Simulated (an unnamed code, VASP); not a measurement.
## Mg3Cd2Te3 in VASP and in the unnamed code

```xyz
8
Lattice="-3.2412 3.2412 5.8701 3.2412 -3.2412 5.8701 3.2412 3.2412 -5.8701" Properties=species:S:1:pos:R:3 pbc="T T T"
Mg    0.0000    3.2412    0.0000
Mg    3.2412    0.0000    0.0000
Mg    0.0000    0.0000    5.8701
Cd    0.0000    3.2412    2.9350
Cd    3.2412    0.0000    2.9350
Te    0.0000    0.0000    0.0000
Te    0.0000    0.0000    8.3035
Te    0.0000    0.0000    3.4367
```

Alike in both runs: task relaxation of cell and atoms; functional PBE; k mesh 4 × 4 × 4; occupations gaussian, width 0.2 eV; no spin polarisation.

```csv
,VASP,unnamed code
version,VASP 6.6.1,unnamed code
potentials or method,"VASP PAW PBE potentials, release 64 (Mg, Cd, Te)","scalar-relativistic, plane waves, PAW"
plane-wave cutoff (eV),600,420
valence electrons in the cell,48,118
```

```tsv
	VASP	unnamed code	unnamed code less VASP
gap on the k mesh at the Fermi level, each at its own relaxed structure (eV)	none	none	-
relaxed volume (Å³/atom)	30.37	30.31	-0.058
relaxed length of the cell vector where the two differ most in proportion (Å)	7.897	7.912	+0.0157
```

A gap of «none» marks a metal or a gap that the smearing closes. VASP's potentials hold 48 valence electrons a cell and the unnamed code's 118, so a difference there can come from the potentials and not from the codes.

Spin-orbit coupling is off throughout.

How long it took:

- unnamed code: 83 s of wall time on 1 thread of an Intel Xeon Platinum 8375C (Ice Lake), started by `dft run input.yaml --threads 1 --pin off --max-ram 2560MiB --backend cpu --events-out ev --progress --plain --runs-dir out`.

Each time is that of a single run on a host shared with other jobs, which can slow it. The unnamed code's time covers its whole relaxation, of 7 steps. The unnamed code was a development build.
